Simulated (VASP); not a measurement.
A run of VASP 6.6.1 is set up as follows.

Contents of POSCAR:

```
BN
1.0
    0.0000000000      1.8401960150      1.7858059850
    1.8401960150      0.0000000000      1.7858059850
    1.8401960150      1.8401960150      0.0000000000
B N
1 1
Direct
    0.0000000000      0.0000000000      0.0000000000
    0.7500000000      0.7500000000      0.7500000000
```

The input INCAR.step1:

```
SYSTEM = BN
ALGO = Normal
EDIFF = 1E-5
ENCUT = 1460
GGA = PE
GGA_COMPAT = .FALSE.
ISMEAR = 0
LASPH = .TRUE.
LCHARG = .FALSE.
LREAL = .FALSE.
LWAVE = .TRUE.
NBANDS = 11
NELM = 120
PREC = Accurate
SIGMA = 0.05
```

The input INCAR.step2:

```
SYSTEM = BN
ALGO = Normal
EDIFF = 1E-6
ENCUT = 1460
GGA_COMPAT = .FALSE.
ISIF = 2
ISMEAR = 0
ISTART = 1
LASPH = .TRUE.
LCHARG = .TRUE.
LELF = .TRUE.
LMIXTAU = .TRUE.
LREAL = .FALSE.
LVHAR = .TRUE.
LWAVE = .FALSE.
METAGGA = R2SCAN
NBANDS = 11
NELM = 120
PREC = Accurate
SIGMA = 0.05
```

File KPOINTS:

```
k-points
0
G
  12 12 12
  0 0 0
```

Potentials or basis: VASP PAW PBE potentials, release 64 (B_h, N_h).

Run with:

```bash
$ cat potpaw_PBE.64/B_h/POTCAR potpaw_PBE.64/N_h/POTCAR > POTCAR
$ cp INCAR.step1 INCAR
$ mpirun -np 1 vasp_std > vasp.out
$ cp INCAR.step2 INCAR
$ mpirun -np 1 vasp_std > vasp.out
```

(1) Predict the band gap on the k mesh.

(2) Estimate the pressure.

Results:

(1) 4.44 eV (least direct gap 9.11 eV).

(2) -10.9 GPa.

Caveat: the cell differs from its parent crystal (strain +0.015 along x and y, -0.015 along z); the stress differs along the axes, from -17 to 1 GPa; the PAW data sets were made with another functional, which shifts forces and pressure a little.

The r2SCAN single point behind this (2 atoms in its input) took 2.6 min of wall time on one MPI rank of AMD EPYC 9R45 (Zen 5). The host was shared, so the time is rough.
